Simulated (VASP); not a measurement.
Here is a VASP 6.6.1 calculation.

INCAR

```
SYSTEM = GaSb
PREC     = Accurate       ! precision mode
ENCUT    = 400            ! plane-wave cutoff, eV
EDIFF    = 1E-6           ! SCF threshold, eV
ISMEAR   = 0              ! smearing method
SIGMA    = 0.05           ! smearing width, eV
LREAL    = .False.        ! projectors in reciprocal space
LASPH    = .True.         ! aspherical terms in the spheres
NELM     = 120            ! most SCF steps
ALGO     = Normal         ! electronic algorithm
ISIF     = 2              ! what is computed and relaxed
LWAVE    = .False.        ! write WAVECAR
LCHARG   = .False.        ! write CHGCAR
LDIPOL   = .True.       
IDIPOL   = 3            
DIPOL    = 0.5 0.5 0.226
GGA      = PE             ! functional
IVDW     = 12             ! dispersion correction
NBANDS   = 16             ! bands
GGA_COMPAT= .False.      
NELMDL   = -8
```

KPOINTS

```
regular mesh
0
Gamma
  6 6 1
  0 0 0
```

Contents of POSCAR:

```
GaSb
1.0
    4.3491655765      0.0000000000      0.0000000000
   -2.1745827882      3.7664878745      0.0000000000
    0.0000000000      0.0000000000     19.2551451955
Ga Sb
1 1
Direct
    0.3333333333      0.6666666667      0.2443578144
    0.6666666667      0.3333333333      0.2077366833
```

Potentials or basis: VASP PAW PBE potentials, release 64 (Ga_d, Sb).

The run is started by

```sh
$ cat potpaw_PBE.64/Ga_d/POTCAR potpaw_PBE.64/Sb/POTCAR > POTCAR
$ mpirun -np 1 vasp_std > vasp.out
```

Task: Predict the dispersion energy per atom.

Result: -0.141 eV.

Task: Estimate the band gap on the k mesh.

Result: 0.92 eV.

Task: Estimate the largest force.

Result: 0.020 eV/Å.

Forces on the atoms (eV/Å):
```
Ga   0.000  0.000  0.020
Sb   0.000  0.000 -0.020
```

Caveat: spin-orbit coupling is left out, which moves the levels of the heavy elements.

Timing: the PBE+D3(BJ) single point behind this (2 atoms in its input) took 36 s on one MPI rank of Intel Xeon (Emerald Rapids). The host was shared, so the time is rough.
